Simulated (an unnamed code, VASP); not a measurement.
## Two plane-wave programs on FeSb2Se4

Contents of POSCAR:

```
FeSb2Se4
1.0
    0.0000000000      5.8349327100      0.0000000000
    5.8349327100      0.0000000000      0.0000000000
    2.9174663600      2.9174663600     -5.5306442600
Se Fe Sb
4 1 2
Direct
    0.3820000000      0.3610000000      0.7660000000
    0.6390000000      0.1480000000      0.2340000000
    0.8520000000      0.8730000000      0.7660000000
    0.1270000000      0.6180000000      0.2340000000
    0.2500000000      0.7500000000      0.5000000000
    0.7500000000      0.2500000000      0.5000000000
    0.0000000000      0.0000000000      0.0000000000
```

File INCAR.step1:

```
SYSTEM = FeSb2Se4
  PREC = Accurate
  ENCUT = 520
  ISMEAR = -1
  SIGMA = 0.1
  LREAL = .FALSE.
  LASPH = .TRUE.
  NELM = 100
  NBANDS = 30
  GGA = PE
  ALGO = Normal
  EDIFF = 1E-4
  LWAVE = .TRUE.
  LCHARG = .FALSE.
```

Contents of INCAR.step2:

```
SYSTEM = FeSb2Se4
  PREC = Accurate
  ENCUT = 520
  EDIFF = 1E-6
  ISMEAR = -1
  SIGMA = 0.1
  LREAL = .FALSE.
  LASPH = .TRUE.
  NELM = 100
  ALGO = Normal
  ISIF = 2
  LWAVE = .FALSE.
  LCHARG = .TRUE.
  METAGGA = R2SCAN
  LMIXTAU = .TRUE.
  LELF = .TRUE.
  LVHAR = .TRUE.
  NBANDS = 30
  ISTART = 1
```

Contents of KPOINTS:

```
regular mesh
0
G
  4 4 4
  0 0 0
```

Input for the unnamed code:

```yaml
crystal:
  lattice:
    - [0.0, 5.83493271, 0.0]
    - [5.83493271, 0.0, 0.0]
    - [2.91746636, 2.91746636, -5.53064426]
  atoms:
    - { symbol: Se, position: [0.382, 0.361, 0.766] }
    - { symbol: Se, position: [0.639, 0.148, 0.234] }
    - { symbol: Se, position: [0.852, 0.873, 0.766] }
    - { symbol: Se, position: [0.127, 0.618, 0.234] }
    - { symbol: Fe, position: [0.25, 0.75, 0.5] }
    - { symbol: Sb, position: [0.75, 0.25, 0.5] }
    - { symbol: Sb, position: [0.0, 0.0, 0.0] }
  symmetry: { tolerance: 0.0003 }
kpoints:
  mp_grid: { grid: [4, 4, 4], shift: [0, 0, 0] }
magnetization:
  spin_polarized: false
scf:
  occupations: { method: fermi_dirac }
  mixing: { algorithm: msr1, beta: 0.1 }
hamiltonian:
  pseudopotentials: { kind: paw }
  xc: r2scan
basis:
  ecutwfc: 500
output:
  forces: true
  stress: true
  eigenvalues: true
```

Alike in both runs: task single point; functional r2SCAN; k mesh 4 × 4 × 4; no spin polarisation.

```csv
,VASP,unnamed code
version,VASP 6.6.1,unnamed code
potentials or method,"VASP PAW PBE potentials, release 64 (Se, Fe, Sb), cutoff 520 eV",PAW plane waves
occupations,"fermi-dirac, width 0.1 eV",fermi-dirac
valence electrons in the cell,42,110
```

|  | VASP | unnamed code | unnamed code less VASP |
| --- | --- | --- | --- |
| gap on the k mesh at the Fermi level (eV) | none | none | - |
| pressure (GPa) | 10.2 | 10.0 | -0.24 |
| traceless stress, the component that is largest in VASP (GPa) | 0.78 | 0.78 | +0.003 |
| rms of the force components (eV/Å) | 1.610 | 1.594 | -0.0169 |

VASP's potentials were made for PBE, not for r2SCAN. Atom by atom the forces differ by 0.019 eV/Å (rms over components). A gap of «none» marks a metal or a gap that the smearing closes. VASP's potentials hold 42 valence electrons a cell and the unnamed code's 110, so a difference there can come from the potentials and not from the codes.

Neither program's run includes spin-orbit coupling.

Time and hardware:

|  | unnamed code | VASP |
| --- | --- | --- |
| wall time | 50 s | not given |
| run on | 1 thread | 1 core |
| processor | Arm Neoverse V2 | Intel Xeon Platinum 8259CL (Skylake/Cascade Lake) |
| launch command | `dft run input.yaml --threads 1 --pin off --max-ram 2560MiB --backend cpu --events-out ev --progress --plain --runs-dir out` | `mpirun -np 1 vasp_std > vasp.out` |

Each time is that of a single run on a host shared with other jobs, which can slow it. A run may also have computed things that aren't shown. The unnamed code was a development build.
